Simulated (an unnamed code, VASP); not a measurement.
One calculation of BN, two programs

```
N B
1.0
     1.26759    0.73184    3.41732
    -1.26759    0.73184    3.41732
     0.00000   -1.46368    3.41732
N B
1 1
Direct
  0.66724 0.66724 0.66724
  0.00033 0.00033 0.00033
```

Change from the starting cell: volume scaled by 1.04.

Alike in both runs: task single point; functional r2SCAN50; dispersion D4; k mesh 6 × 6 × 6; occupations fermi-dirac, width 0.05 eV; no spin polarisation.

|  | VASP | unnamed code |
| --- | --- | --- |
| version | VASP 6.6.1 | unnamed code |
| potentials or method | VASP PAW PBE potentials, release 64 (N, B), cutoff 580 eV | all-electron PAW datasets made for the crystal |

The unnamed code gave:

```
gap on the k mesh at the Fermi level (eV)                     : 8.47
least direct gap on the mesh (eV)                             : 9.18
pressure (GPa)                                                : -17.0
traceless stress, the component that is largest in VASP (GPa) : 15.84
rms of the force components (eV/Å)                            : 0.008
```

Which values does VASP return?

gap on the k mesh at the Fermi level (eV): 8.52; least direct gap on the mesh (eV): 9.23; pressure (GPa): -16.4; traceless stress, the component that is largest in VASP (GPa): 15.08; rms of the force components (eV/Å): 0.008.

VASP's potentials were made for PBE, not for r2SCAN50. Atom by atom the forces differ by 0.000 eV/Å (rms over components). The unnamed code ran all-electron here, and VASP with PAW potentials.

The k mesh is coarse, so the values compare programs but aren't converged.

How long it took:

- unnamed code: 5.0 min of wall time on 1 thread of an Intel Xeon at 2.7 GHz, started by `dft run input.yaml --threads 1 --pin off --max-ram 3072MiB --backend cpu --events-out ev --progress --plain --runs-dir out`.

Each run was timed once on a shared host, so it is rough. A run may also have computed things that aren't shown. The unnamed code was a development build.
